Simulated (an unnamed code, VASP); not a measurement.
# Two plane-wave programs on AlGaAs2

Contents of INCAR:

```
PREC = Accurate
ENCUT = 500
EDIFF = 1E-6
ISMEAR = 0
SIGMA = 0.05
LREAL = False
LASPH = True
NELM = 120
ALGO = Normal
ISIF = 2
LWAVE = False
LCHARG = False
GGA = PS
NBANDS = 21
GGA_COMPAT = False
```

The input KPOINTS:

```
Automatic mesh
0
Gamma
  12 12 12
```

File POSCAR:

```
AlGaAs2
1.0
    2.0056614335      1.1579691685      6.5458783057
   -2.0056614335      1.1579691685      6.5458783057
    0.0000000000     -2.3159383371      6.5458783057
Al Ga As
1 1 2
Direct
    1.0023050115      1.0023050115      1.0023050115
    0.5001072025      0.5001072025      0.5001072025
    0.1242562237      0.1242562237      0.1242562237
    0.6249602456      0.6249602456      0.6249602456
```

Input for the unnamed code:

```yaml
crystal:
  lattice:
    - [2.0056614335, 1.1579691685, 6.5458783057]
    - [-2.0056614335, 1.1579691685, 6.5458783057]
    - [0.0, -2.3159383371, 6.5458783057]
  atoms:
    - { symbol: Al, position: [1.0023050115, 1.0023050115, 1.0023050115] }
    - { symbol: Ga, position: [0.5001072025, 0.5001072025, 0.5001072025] }
    - { symbol: As, position: [0.1242562237, 0.1242562237, 0.1242562237] }
    - { symbol: As, position: [0.6249602456, 0.6249602456, 0.6249602456] }
basis:
  ecutwfc: 420
kpoints:
  mp_grid: { grid: [12, 12, 12] }
hamiltonian:
  xc: pbesol
scf:
  occupations: { method: gaussian, width: 0.05 }
output:
  forces: true
  stress: true
  eigenvalues: true
```

Change from the starting cell: mode 12 (358.0 1/cm) frozen in, largest displacement +0.050 Å.

Alike in both runs: task single point; functional PBEsol; k mesh 12 × 12 × 12; occupations gaussian, width 0.05 eV; no spin polarisation.

|  | VASP | unnamed code |
| --- | --- | --- |
| version | VASP 6.6.1 | unnamed code |
| potentials or method | VASP PAW PBE potentials, release 64 (Al, Ga_d, As) | scalar-relativistic, plane waves, PAW |
| plane-wave cutoff (eV) | 500 | 420 |
| valence electrons in the cell | 26 | 46 |

|  | VASP | unnamed code | unnamed code less VASP |
| --- | --- | --- | --- |
| gap on the k mesh at the Fermi level (eV) | 0.74 | 0.73 | -0.009 |
| least direct gap on the mesh (eV) | 0.74 | 0.73 | -0.009 |
| pressure (GPa) | 0.1 | -0.1 | -0.20 |
| traceless stress, the component that is largest in VASP (GPa) | 1.20 | 1.17 | -0.023 |
| rms of the force components (eV/Å) | 0.259 | 0.256 | -0.0029 |

VASP's potentials were made for PBE, not for PBEsol. Atom by atom the forces differ by 0.005 eV/Å (rms over components). The functional is the same, so the differences come from potentials, cutoffs and numerics. VASP's potentials hold 26 valence electrons a cell and the unnamed code's 46, so a difference there can come from the potentials and not from the codes.

Time and hardware:

- unnamed code: 16 s of wall time on 2 threads of an Intel Xeon Platinum 8124M (Skylake/Cascade Lake), started by `dft run input.yaml --threads 2 --pin off --max-ram 5120MiB --backend cpu --events-out ev --progress --plain --runs-dir out`.

Each run was timed once on a shared host, so it is rough. A time includes anything else that the run computed. The unnamed code was a development build.
